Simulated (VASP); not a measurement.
# CaAlSiH (P3m1) in VASP: notebook

The runs below take CaAlSiH through single point, with LDA.

Everything below comes from runs of VASP 6.6.1. Logs are shortened: lines on timing, memory, paths and dates and some standing lists are left out, and cuts for length are marked.

## 1. The cell of the first run

It takes space group P3m1 (No. 156, trigonal). The conventional cell has a = 4.123 Å, b = 4.123 Å, c = 4.495 Å, α = 90.00°, β = 90.00°, γ = 120.00°. Ca (site symmetry 3m) has 3 H at 2.40 Å and 3 Si at 3.13 Å and 3 Al at 3.14 Å within 3.2 Å. Within 2.5 Å of Al (site symmetry 3m) lie 1 H at 1.78 Å and 3 Si at 2.42 Å. Within 3.5 Å of Si (site symmetry 3m) lie 3 Al at 2.42 Å and 6 Ca at 3.13 to 3.43 Å and 6 H at 3.24 to 3.30 Å. H (site symmetry 3m) has 1 Al at 1.78 Å and 3 Ca at 2.40 Å within 2.4 Å.

## 2. Single point, LDA (atoms displaced along a vibrational mode, the cell strained)

INCAR reads:

```
PREC = Accurate
ENCUT = 500
EDIFF = 1E-6
ISMEAR = 0
SIGMA = 0.03
LREAL = F
LASPH = T
NELM = 120
ALGO = Normal
ISIF = 2
LWAVE = F
LCHARG = F
NBANDS = 17
GGA_COMPAT = F
```

KPOINTS reads:

```
Automatic mesh
0
Gamma
  9 9 8
```

POSCAR reads:

```
CaAlSiH
1.0
    4.1234972096      0.0000000000      0.0000000000
   -2.0617486048      3.5710533359      0.0000000000
    0.0000000000      0.0000000000      4.4945757593
Ca Al Si H
1 1 1 1
Direct
    1.0000000000      0.0000000000      0.0107625083
    0.6666666667      0.3333333333      0.4656683057
    0.3333333333      0.6666666667      0.5592115703
    0.6666666667      0.3333333333      0.0690624289
```

Potentials or basis: VASP PAW LDA potentials, release 64 (Ca_sv, Al, Si, H).

Launch:

```bash
$ cat potpaw_LDA.64/Ca_sv/POTCAR potpaw_LDA.64/Al/POTCAR potpaw_LDA.64/Si/POTCAR potpaw_LDA.64/H/POTCAR > POTCAR
$ mpirun -np 1 vasp_std > vasp.out
```

OUTCAR:

```text
PREC = Accurate
   ENCUT = 500
   EDIFF = 1E-6
   ISMEAR = 0
   LREAL = F
   LASPH = T
   NELM = 120
   ISIF = 2

 ion  position               nearest neighbor table
   1  0.000  0.000  0.011-   3 3.13   3 3.13   3 3.13   2 3.14   2 3.14   2 3.14
   2  0.667  0.333  0.466-   4 1.78   3 2.42   3 2.42   3 2.42   1 3.14   1 3.14   1 3.14
   3  0.333  0.667  0.559-   2 2.42   2 2.42   2 2.42   1 3.13   1 3.13   1 3.13
   4  0.667  0.333  0.069-   2 1.78

  LATTYP: Found a hexagonal cell.
 ALAT       =     4.1234972096
 C/A-ratio  =     1.0899912212

  Lattice vectors:

 A1 = (   4.1234972096,   0.0000000000,   0.0000000000)
 A2 = (  -2.0617486048,   3.5710533359,   0.0000000000)
 A3 = (   0.0000000000,   0.0000000000,   4.4945757593)

Analysis of symmetry for initial positions (statically):
=====================================================================
 Subroutine PRICEL returns:
 Original cell was already a primitive cell.

 Routine SETGRP: Setting up the symmetry group for a
 hexagonal supercell.

 Subroutine GETGRP returns: Found  6 space group operations
 (whereof  6 operations were pure point group operations)
 out of a pool of 24 trial point group operations.

The static configuration has the point symmetry C_3v.

Analysis of symmetry for dynamics (positions and initial velocities):
=====================================================================
 Subroutine PRICEL returns:
 Original cell was already a primitive cell.

 Routine SETGRP: Setting up the symmetry group for a
 hexagonal supercell.

 Subroutine GETGRP returns: Found  6 space group operations
 (whereof  6 operations were pure point group operations)
 out of a pool of 24 trial point group operations.

The dynamic configuration has the point symmetry C_3v.

 Subroutine INISYM returns: Found  6 space group operations
 (whereof  6 operations are pure point group operations),
 and found     1 'primitive' translations

----------------------------------------------------------------------------------------

                                     Primitive cell

  volume of cell :      66.1837

  direct lattice vectors                    reciprocal lattice vectors
     4.123497210  0.000000000  0.000000000     0.242512593  0.140014711  0.000000000
    -2.061748605  3.571053336  0.000000000     0.000000000  0.280029422  0.000000000
     0.000000000  0.000000000  4.494575759     0.000000000  0.000000000  0.222490409

  length of vectors
     4.123497210  4.123497210  4.494575759     0.280029422  0.280029422  0.222490409

  position of ions in fractional coordinates (direct lattice)
     0.000000000  0.000000000  0.010762508
     0.666666667  0.333333333  0.465668306
     0.333333333  0.666666667  0.559211570
     0.666666667  0.333333333  0.069062429

  ion indices of the primitive-cell ions
   primitive index   ion index
                 1           1
                 2           2
                 3           3
                 4           4

----------------------------------------------------------------------------------------

 KPOINTS: Automatic mesh

Automatic generation of k-mesh.
 Grid dimensions read from file:
 generate k-points for:    9    9    8

 Generating k-lattice:

  Cartesian coordinates                     Fractional coordinates (reciprocal lattice)
     0.026945844  0.015557190  0.000000000     0.111111111  0.000000000  0.000000000
     0.000000000  0.031114380  0.000000000     0.000000000  0.111111111  0.000000000
     0.000000000  0.000000000  0.027811301     0.000000000  0.000000000  0.125000000

  Length of vectors
     0.031114380  0.031114380  0.027811301

  Shift w.r.t. Gamma in fractional coordinates (k-lattice)
     0.000000000  0.000000000  0.000000000

 Subroutine IBZKPT returns following result:
 ===========================================

 Found     81 irreducible k-points:

 Following reciprocal coordinates:
            Coordinates               Weight
  0.000000  0.000000  0.000000      1.000000
  0.111111  0.000000  0.000000      6.000000
  0.222222  0.000000  0.000000      6.000000
  0.333333  0.000000  0.000000      6.000000
  0.444444  0.000000  0.000000      6.000000
  0.111111  0.111111  0.000000      6.000000
[... 16 lines left out ...]
  0.222222  0.111111  0.125000     12.000000
 -0.111111  0.333333  0.125000     12.000000
 [... further k-points ...]
   k-points           NKPTS =     81   k-points in BZ     NKDIM =     81   number of bands    NBANDS=     17
   number of dos      NEDOS =    301   number of ions     NIONS =      4
   total plane-waves  NPLWV =  32400
   dimension x,y,z NGX =    30 NGY =   30 NGZ =   36
   dimension x,y,z NGXF=    60 NGYF=   60 NGZF=   72
   ions per type =               1   1   1   1
   NGX,Y,Z   is equivalent  to a cutoff of  12.10, 12.10, 13.32 a.u.
   NGXF,Y,Z  is equivalent  to a cutoff of  24.19, 24.19, 26.63 a.u.
 SYSTEM =  unknown system
   PREC   = accura    normal or accurate (medium, high low for compatibility)
   ISTART =      0    job   : 0-new  1-cont  2-samecut
   ICHARG =      2    charge: 1-file 2-atom 10-const
   ISPIN  =      1    spin polarized calculation?
   LNONCOLLINEAR =      F non collinear calculations
   LSORBIT =      F    spin-orbit coupling
   LASPH  =      T    aspherical Exc in radial PAW
   ENCUT  =  500.0 eV  36.75 Ry    6.06 a.u.   7.52  7.52  8.19*2*pi/ulx,y,z
   NELM   =    120;   NELMIN=  2; NELMDL= -5     # of ELM steps
   EDIFF  = 0.1E-05   stopping-criterion for ELM
   LREAL  =      F    real-space projection
[... 7 lines left out ...]
   TEBEG  =    0.0;   TEEND  =   0.0 temperature during run
   PSTRESS=    0.0 pullay stress
   NELECT =      18.0000    total number of electrons
   NUPDOWN=      -1.0000    fix difference up-down
   EMIN   =  10.00;   EMAX   =-10.00  energy-range for DOS
   EFERMI =   0.00;   METHOD = LEGACY
   ISMEAR =     0;   SIGMA  =   0.03  broadening in eV -4-tet -1-fermi 0-gaus
   EFERMI_NEDOS =   21; number of points for ismear=-14 and -15
   IALGO  =     38    algorithm
   IMIX   =      4    mixing-type and parameters
     AMIX     =   0.40;   BMIX     =  1.00
     AMIX_MAG =   1.60;   BMIX_MAG =  1.00
  volume/ion in A,a.u.               =      16.55       111.66
  Fermi-wavevector in a.u.,A,eV,Ry     =   1.060674  2.004384 15.306965  1.125030
  Thomas-Fermi vector in A             =   2.196064
   LORBIT       =      0    0 simple, 1 ext, 2 COOP (PROOUT), +10 PAW based schemes
   GGA     = CA    functional components
   LHFCALC =     F    Hartree Fock is set to
   AEXX    =    0.0000 exact exchange contribution
   IVDW    =     0    specifies the selected vdW correction
   LEPSILON=     F    determine dielectric tensor
   LRPA    =     F    only Hartree local field effects (RPA)
 non-spin polarized calculation
 Gauss-broadening in eV      SIGMA  =   0.03
  energy-cutoff  :      500.00
  volume of cell :       66.18
 maximum number of plane-waves:      1700
 NGX is ok and might be reduce to    30
   NGX = 15   NGY = 15   NGZ = 17

 number of electron      17.9999997 magnetization

 Free energy of the ion-electron system (eV)
  ---------------------------------------------------
  ext. energy  EPLUGINS =         0.00000000
  ---------------------------------------------------
  free energy    TOTEN  =       -17.66239888 eV

  energy without entropy =      -17.66238849  energy(sigma->0) =      -17.66239369

 E-fermi :   5.4240     XC(G=0):  -9.8571

 val. band max:        5.3843738082   @ k =   0.0000   0.0000   0.5000
 cond. band min:       5.4784351143   @ k =   0.0000   0.4444   0.2500
 fundamental gap:      0.0940613061
 Fermi energy:         5.4240034980

 k-point     1 :       0.0000    0.0000    0.0000
  band No.  band energies     occupation
      1     -35.3168      2.00000
      2     -16.7078      2.00000
      3     -16.6008      2.00000
      4     -16.6008      2.00000
      5      -5.0023      2.00000
      6       0.8552      2.00000
[... 9 lines left out ...]
     16       9.2238      0.00000
     17       9.4339      0.00000

 k-point     2 :       0.1111    0.0000    0.0000
  band No.  band energies     occupation
      1     -35.3160      2.00000
      2     -16.7062      2.00000
      3     -16.6122      2.00000
      4     -16.6032      2.00000
      5      -4.8646      2.00000
      6       0.7573      2.00000
[... 9 lines left out ...]
     16       9.5084      0.00000
     17       9.9560      0.00000

 k-point     3 :       0.2222    0.0000    0.0000
  band No.  band energies     occupation
      1     -35.3143      2.00000
      2     -16.7022      2.00000
      3     -16.6410      2.00000
      4     -16.6091      2.00000
      5      -4.4620      2.00000
      6       0.3100      2.00000
[... 9 lines left out ...]
     16      10.3237      0.00000
     17      10.3909      0.00000

 k-point     4 :       0.3333    0.0000    0.0000
  band No.  band energies     occupation
      1     -35.3122      2.00000
      2     -16.6976      2.00000
      3     -16.6731      2.00000
      4     -16.6159      2.00000
      5      -3.8306      2.00000
      6      -0.5796      2.00000
[... 9 lines left out ...]
     16      10.9295      0.00000
     17      11.4231      0.00000
[... 343 lines left out ...]
      1     -35.3147      2.00000
      2     -16.7080      2.00000
      3     -16.6307      2.00000
      4     -16.6080      2.00000
      5      -4.5133      2.00000
      6       0.2895      2.00000
[... 9 lines left out ...]
     16       9.6603      0.00000
     17      10.7180      0.00000

 k-point    23 :       0.2222    0.1111    0.1250
  band No.  band energies     occupation
      1     -35.3128      2.00000
      2     -16.7034      2.00000
      3     -16.6586      2.00000
      4     -16.6167      2.00000
      5      -4.0079      2.00000
      6      -0.1633      2.00000
[... 9 lines left out ...]
     16      10.3241      0.00000
     17      11.0676      0.00000

 k-point    24 :      -0.1111    0.3333    0.1250
  band No.  band energies     occupation
      1     -35.3128      2.00000
      2     -16.7034      2.00000
      3     -16.6586      2.00000
      4     -16.6167      2.00000
      5      -4.0030      2.00000
      6      -0.2125      2.00000
[... 9 lines left out ...]
     16      10.5559      0.00000
     17      11.2088      0.00000

 [... further k-points ...]
[... 5 lines left out ...]
  --------------------------------------------------------------------------------------
  -------------------------------------------------------------------------------------
  Total       -0.7213233     -0.7213233     -0.5612327      0.0000000     -0.0000000      0.0000000
  in kB      -17.4618309    -17.4618309    -13.5863496      0.0000000     -0.0000000      0.0000000
  external PRESSURE =     -16.1700038 kB  Pullay stress =       0.0000000 kB

 VOLUME and BASIS-vectors are now :
 -----------------------------------------------------------------------------
  energy-cutoff  :      500.00
  volume of cell :       66.18
      direct lattice vectors                 reciprocal lattice vectors
     4.123497210  0.000000000  0.000000000     0.242512593  0.140014711  0.000000000
    -2.061748605  3.571053336  0.000000000     0.000000000  0.280029422  0.000000000
     0.000000000  0.000000000  4.494575759     0.000000000  0.000000000  0.222490409

 POSITION                                       TOTAL-FORCE (eV/Angst)
 -----------------------------------------------------------------------------------
      0.00000      0.00000      0.04837        -0.000000     -0.000000     -0.091594
      2.06175      1.19035      2.09298         0.000000     -0.000000     -0.050483
     -0.00000      2.38070      2.51342         0.000000      0.000000      0.082077
      2.06175      1.19035      0.31041        -0.000000      0.000000      0.060000
 -----------------------------------------------------------------------------------
    total drift:                                0.000000     -0.000000     -0.000168

  FREE ENERGIE OF THE ION-ELECTRON SYSTEM (eV)
  ---------------------------------------------------
  free  energy   TOTEN  =       -17.6623988815 eV

  energy  without entropy=      -17.6623884932  energy(sigma->0) =      -17.66239369
```

It took 46 s on 1 thread of Intel Xeon 8481C, shared host; peak memory 0.23 GiB.

Results:

| Item | Value |
| --- | --- |
| Free energy | -17.6624 eV |
| Pressure | -1.6 GPa |
| Largest force | 0.092 eV/Å |
| Band gap on the k mesh | 0.09 eV (least direct gap 0.98 eV) |

Forces on the atoms (eV/Å):
```
Ca   0.000  0.000 -0.092
Al   0.000  0.000 -0.050
Si   0.000  0.000  0.082
H    0.000  0.000  0.060
```

Stress tensor (GPa, compression positive):
```
-1.75  0.00  0.00
 0.00 -1.75  0.00
 0.00  0.00 -1.36
```

Caveat: the cell differs from its parent crystal (atoms displaced along a vibrational mode, the cell strained). A k mesh can miss the band edges.

## 3. Single point, LDA (atoms displaced along a vibrational mode, the cell strained)

INCAR reads:

```
SYSTEM = CaAlSiH
PREC     = Accurate       ! precision mode
ENCUT    = 500            ! plane-wave cutoff, eV
EDIFF    = 1E-6           ! SCF threshold, eV
ISMEAR   = 0              ! smearing method
SIGMA    = 0.03           ! smearing width, eV
LREAL    = .False.        ! projectors in reciprocal space
LASPH    = .True.         ! aspherical terms in the spheres
NELM     = 120            ! most SCF steps
ALGO     = Normal         ! electronic algorithm
ISIF     = 2              ! what is computed and relaxed
LWAVE    = .False.        ! write WAVECAR
LCHARG   = .False.        ! write CHGCAR
NBANDS   = 17             ! bands
GGA_COMPAT= .False.
```

KPOINTS reads:

```
Automatic mesh
0
Gamma
  9 9 8
  0 0 0
```

POSCAR reads:

```
CaAlSiH
1.0
    4.1234972096      0.0000000000      0.0000000000
   -2.0617486048      3.5710533359      0.0000000000
    0.0000000000      0.0000000000      4.4945757593
Ca Al Si H
1 1 1 1
Direct
    1.0000000000      0.0000000000     -0.0112909268
    0.6666666667      0.3333333333      0.4568420844
    0.3333333333      0.6666666667      0.5990538357
    0.6666666667      0.3333333333      0.0720709405
```

Potentials or basis: VASP PAW LDA potentials, release 64 (Ca_sv, Al, Si, H).

Launch:

```bash
$ cat potpaw_LDA.64/Ca_sv/POTCAR potpaw_LDA.64/Al/POTCAR potpaw_LDA.64/Si/POTCAR potpaw_LDA.64/H/POTCAR > POTCAR
$ mpirun -np 1 vasp_std > vasp.out
```

It took 82 s on 1 thread of Intel Xeon 8481C, shared host; peak memory 0.23 GiB.

The run converged. Its results:

| Property | Result |
| --- | --- |
| Free energy | -17.6012 eV |
| Pressure | -1.3 GPa |
| Largest force | 0.633 eV/Å |
| Band gap on the k mesh | 0.01 eV (least direct gap 1.01 eV) |

Forces on the atoms (eV/Å):
```
Ca   0.000  0.000  0.368
Al   0.000  0.000  0.219
Si   0.000  0.000 -0.633
H    0.000  0.000  0.046
```

Stress tensor (GPa, compression positive):
```
-2.09  0.00  0.00
 0.00 -2.09  0.00
 0.00  0.00  0.37
```

Levels at points of the mesh, in eV from the valence-band top:
```csv
k point,band 5,band 6,band 7,band 8,band 9,band 10,band 11,band 12,band 13,band 14
"(0.00, 0.00, 0.00)",-10.26,-4.59,-2.13,-1.24,-1.24,1.32,2.31,2.31,3.32,3.32
"(0.00, 0.00, 0.50)",-9.38,-6.97,-0.66,-0.66,0.00,1.07,1.07,1.92,1.92,2.08
```

Caveat: the cell differs from its parent crystal (atoms displaced along a vibrational mode, the cell strained).

## 4. Single point, LDA (atoms displaced along a vibrational mode)

INCAR reads:

```
SYSTEM = CaAlSiH
PREC     = Accurate       ! precision mode
ENCUT    = 500            ! plane-wave cutoff, eV
EDIFF    = 1E-6           ! SCF threshold, eV
ISMEAR   = 0              ! smearing method
SIGMA    = 0.03           ! smearing width, eV
LREAL    = .FALSE.        ! projectors in reciprocal space
LASPH    = .TRUE.         ! aspherical terms in the spheres
NELM     = 120            ! most SCF steps
ALGO     = Normal         ! electronic algorithm
ISIF     = 2              ! what is computed and relaxed
LWAVE    = .FALSE.        ! write WAVECAR
LCHARG   = .FALSE.        ! write CHGCAR
NBANDS   = 17             ! bands
GGA_COMPAT= .FALSE.
```

KPOINTS reads:

```
regular mesh
0
G
  9 9 8
  0 0 0
```

POSCAR reads:

```
CaAlSiH
1.0
    4.0895539121      0.0000000000      0.0000000000
   -2.0447769561      3.5416575780      0.0000000000
    0.0000000000      0.0000000000      4.4575778630
Ca Al Si H
1 1 1 1
Direct
    1.0000000000      0.0000000000     -0.0039397818
    0.6666666667      0.3333333333      0.4597841581
    0.3333333333      0.6666666667      0.5857730806
    0.6666666667      0.3333333333      0.0710681033
```

Launch:

```bash
$ cat potpaw_LDA.64/Ca_sv/POTCAR potpaw_LDA.64/Al/POTCAR potpaw_LDA.64/Si/POTCAR potpaw_LDA.64/H/POTCAR > POTCAR
$ mpirun -np 1 vasp_std > vasp.out
```

It took 45 s on 1 thread of Intel Xeon 8481C, shared host; peak memory 0.23 GiB.

Results (log left out):

* Free energy: -17.6481 eV
* Pressure: 0.3 GPa
* Largest force: 0.365 eV/Å
* Band gap on the k mesh: 0.04 eV (least direct gap 1.01 eV)

Forces on the atoms (eV/Å):
```
Ca   0.000  0.000  0.259
Al   0.000  0.000  0.122
Si   0.000  0.000 -0.365
H    0.000  0.000 -0.017
```

Stress tensor (GPa, compression positive):
```
-0.12  0.00  0.00
 0.00 -0.12  0.00
 0.00  0.00  1.05
```

Levels at points of the mesh, in eV from the valence-band top:
```tsv
k point	band 7	band 8	band 9	band 10	band 11	band 12
(0.00, 0.00, 0.00)	-2.11	-1.31	-1.31	1.27	2.31	2.31
(0.00, 0.00, 0.50)	-0.72	-0.72	0.00	1.01	1.01	1.86
```

Caveat: the cell differs from its parent crystal (atoms displaced along a vibrational mode). A k mesh can miss the band edges.

## 5. Summary

| cell | gap on the mesh (eV) | pressure (GPa) | largest force (eV/Å) |
| --- | --- | --- | --- |
| a = 4.123, b = 4.123, c = 4.495 Å, angles 90.0, 90.0, 120.0°, 4 atoms, atomic positions A | 0.09 | -1.6 | 0.09 |
| a = 4.123, b = 4.123, c = 4.495 Å, angles 90.0, 90.0, 120.0°, 4 atoms, atomic positions B | 0.01 | -1.3 | 0.63 |
| a = 4.090, b = 4.090, c = 4.458 Å, angles 90.0, 90.0, 120.0°, 4 atoms, atomic positions C | 0.04 | 0.3 | 0.36 |

Alike in all rows: task single point; level LDA; potentials or basis VASP PAW LDA potentials, release 64 (Ca_sv, Al, Si, H); no spin polarisation; k mesh 9 × 9 × 8; cutoff (eV) 500; smearing gaussian 0.03 eV.

Total energies depend on the potentials used, so only differences within one code and one set of settings carry meaning.

The gap in the log of VASP goes by the Fermi energy; the results here count the filled bands.